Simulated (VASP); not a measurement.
Input of a VASP 6.6.1 run:

The input INCAR:

```
PREC     = Accurate       # precision mode
ENCUT    = 500            # plane-wave cutoff, eV
EDIFF    = 1E-6           # SCF threshold, eV
ISMEAR   = -1             # smearing method
SIGMA    = 0.1            # smearing width, eV
LREAL    = F              # projectors in reciprocal space
LASPH    = T              # aspherical terms in the spheres
NELM     = 120            # most SCF steps
ALGO     = Normal         # electronic algorithm
ISIF     = 2              # what is computed and relaxed
LWAVE    = F              # write WAVECAR
LCHARG   = F              # write CHGCAR
GGA      = RE             # functional
IVDW     = 12             # dispersion correction
NBANDS   = 19             # bands
GGA_COMPAT= F
```

KPOINTS

```
regular mesh
0
Gamma
  11 11 6
```

POSCAR

```
Ti
1.0
    2.8615974574      0.0000000000      0.0000000000
   -1.4307987287      2.4782160935      0.0000000000
    0.0000000000      0.0000000000      4.5385414732
Ti
2
Direct
    0.3333333333      0.6666666667      0.2500000000
    0.6666666667      0.3333333333      0.7500000000
```

Potentials or basis: VASP PAW PBE potentials, release 64 (Ti_sv).

Run with:

```sh
$ cat potpaw_PBE.64/Ti_sv/POTCAR > POTCAR
$ mpirun -np 1 vasp_std > vasp.out
```

Question: Predict the dispersion energy per atom.

Answer: -1.213 eV.

Question: Estimate the band gap on the k mesh.

Answer: Zero (bands 12 and 13 overlap by 1.03 eV).

Timing: the revPBE+D3(BJ) single point behind this (2 atoms in its input) needed 28 s (wall time) on one MPI rank of Intel Xeon 8481C. The host was shared with other jobs, which can slow a run.
